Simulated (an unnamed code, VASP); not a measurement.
## TaF4: VASP beside the unnamed code

```
CELL_PARAMETERS angstrom
-2.47331 2.47331 2.47331
2.47331 -2.47331 2.47331
2.47331 2.47331 -2.47331
ATOMIC_POSITIONS crystal
Ta 0.00000 0.00000 0.00000
F 0.46104 0.46104 0.46104
F 0.53896 0.00000 0.00000
F 0.00000 0.00000 0.53896
F 0.00000 0.53896 0.00000
```

Change from the starting cell: species swapped into the SiF4 type (I-43m, No. 217).

Alike in both runs: functional PBE; k mesh 3 × 3 × 3; occupations gaussian, width 0.15 eV; no spin polarisation.

The unnamed code relaxed the structure, and its values are those at the end. VASP's run is a single point on that final structure, the one shown.

|  | VASP | unnamed code |
| --- | --- | --- |
| version | VASP 6.6.1 | unnamed code |
| potentials or method | VASP PAW PBE potentials, release 64 (Ta_pv, F), cutoff 600 eV | scalar-relativistic, plane waves, PAW |
| valence electrons in the cell | 39 | 41 |

```csv
,VASP,unnamed code,unnamed code less VASP
gap on the k mesh at the Fermi level (eV),none,none,-
pressure (GPa),-0.1,-0.2,-0.08
rms of the force components (eV/Å),0.054,0.003,-0.0515
```

A gap of «none» marks a metal or a gap that the smearing closes. VASP's potentials hold 39 valence electrons a cell and the unnamed code's 41, so a difference there can come from the potentials and not from the codes.

The k mesh is coarse, so the values compare programs but aren't converged. Neither program's run includes spin-orbit coupling.

How long it took:

- unnamed code: 11 s of wall time on 1 thread of an Arm Neoverse V2, started by `dft run input.yaml --threads 1 --pin off --max-ram 2560MiB --backend cpu --events-out ev --progress --plain --runs-dir out`.

Each time is that of a single run on a shared host, so it is rough. The unnamed code's time covers its whole relaxation, of 11 steps. The unnamed code was a development build.
